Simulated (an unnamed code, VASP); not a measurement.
One calculation of Ti3AlC2, two programs

```xyz
12
Lattice="3.0713 0.0000 0.0000 -1.5356 2.6598 0.0000 0.0000 0.0000 18.6135" Properties=species:S:1:pos:R:3 pbc="T T T"
Ti    0.0000    0.0000    0.0000
Ti    0.0000    0.0000    9.3067
Ti    0.0000    1.7732    2.3657
Ti    1.5356    0.8866   11.6724
Ti    0.0000    1.7732    6.9411
Ti    1.5356    0.8866   16.2478
Al    0.0000    0.0000    4.6534
Al    0.0000    0.0000   13.9601
C     0.0000    1.7732   10.5970
C     1.5356    0.8866    1.2903
C     0.0000    1.7732   17.3232
C     1.5356    0.8866    8.0164
```

Alike in both runs: functional r2SCAN; k mesh 6 × 6 × 1; occupations gaussian, width 0.1 eV; no spin polarisation.

The unnamed code relaxed the structure, and its values are those at the end. VASP's run is a single point on that final structure, the one shown.

|  | VASP | unnamed code |
| --- | --- | --- |
| version | VASP 6.6.1 | unnamed code |
| potentials or method | VASP PAW PBE potentials, release 64 (Ti_sv, Al, C_h) | scalar-relativistic, plane waves, PAW |
| plane-wave cutoff (eV) | 1430 | 500 |
| valence electrons in the cell | 94 | 94 |

|  | VASP | unnamed code | unnamed code less VASP |
| --- | --- | --- | --- |
| gap on the k mesh at the Fermi level (eV) | none | none | - |
| pressure (GPa) | 0.7 | 0.0 | -0.73 |
| rms of the force components (eV/Å) | 0.029 | 0.009 | -0.0191 |

VASP's potentials were made for PBE, not for r2SCAN. A gap of «none» marks a metal or a gap that the smearing closes.

The k mesh is coarse, so the values compare programs but aren't converged.

How long it took:

- unnamed code: 49 s of wall time on 1 thread of an Arm Neoverse V2, started by `dft run input.yaml --threads 1 --pin off --max-ram 2560MiB --backend cpu --events-out ev --progress --plain --runs-dir out`.

Each run was timed once on a host shared with other jobs, which can slow it. The unnamed code's time covers its whole relaxation, of 5 steps. The unnamed code was a development build. These times show the scale of the cost.
